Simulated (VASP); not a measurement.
A run of VASP 6.6.1:

The input POSCAR:

```
H
1.0
   -1.6915344700      1.6915344700      2.0584739900
    1.6915344700     -1.6915344700      2.0584739900
    1.6915344700      1.6915344700     -2.0584739900
H
2
Direct
    0.0901377100      0.0901377100      0.0000000000
    0.9098622900      0.9098622900      0.0000000000
```

File INCAR.step1:

```
SYSTEM = H
PREC = Accurate
ENCUT = 520
EDIFF = 1E-5
ISMEAR = 0
SIGMA = 0.01
LREAL = .FALSE.
LASPH = .TRUE.
NELM = 80
ALGO = Normal
ISIF = 2
LWAVE = .TRUE.
GGA = PE
NBANDS = 8
```

File INCAR.step2:

```
SYSTEM = H
PREC = Accurate
ENCUT = 520
EDIFF = 1E-6
ISMEAR = 0
SIGMA = 0.01
LREAL = .FALSE.
LASPH = .TRUE.
NELM = 80
ALGO = Normal
ISIF = 2
LWAVE = .FALSE.
LCHARG = .TRUE.
METAGGA = R2SCAN
LHFCALC = .TRUE.
AEXX = 0.1
LMIXTAU = .TRUE.
PRECFOCK = Normal
IVDW = 12
VDW_S6 = 1.0
VDW_S8 = 1.1236
VDW_A1 = 0.4709
VDW_A2 = 5.9157
LELF = .TRUE.
LVHAR = .TRUE.
ISTART = 1
NBANDS = 8
```

Contents of KPOINTS:

```
regular mesh
0
G
  6 6 6
  0 0 0
```

Potentials or basis: VASP PAW PBE potentials, release 64 (H).

Command:

```console
$ cat potpaw_PBE.64/H/POTCAR > POTCAR
$ cp INCAR.step1 INCAR
$ mpirun -np 1 vasp_std > vasp.out
$ cp INCAR.step2 INCAR
$ mpirun -np 1 vasp_std > vasp.out
```

Hardware: 1 thread of Intel(R) Xeon(R) Platinum 8259CL CPU @ 2.50GHz (Skylake/Cascade Lake), with other jobs on the host.

Estimate the wall time of this run.

Wall time 99 s on 1 thread of Intel(R) Xeon(R) Platinum 8259CL CPU @ 2.50GHz (Skylake/Cascade Lake) (shared host), peak memory 0.15 GiB. Counts: k points 30.
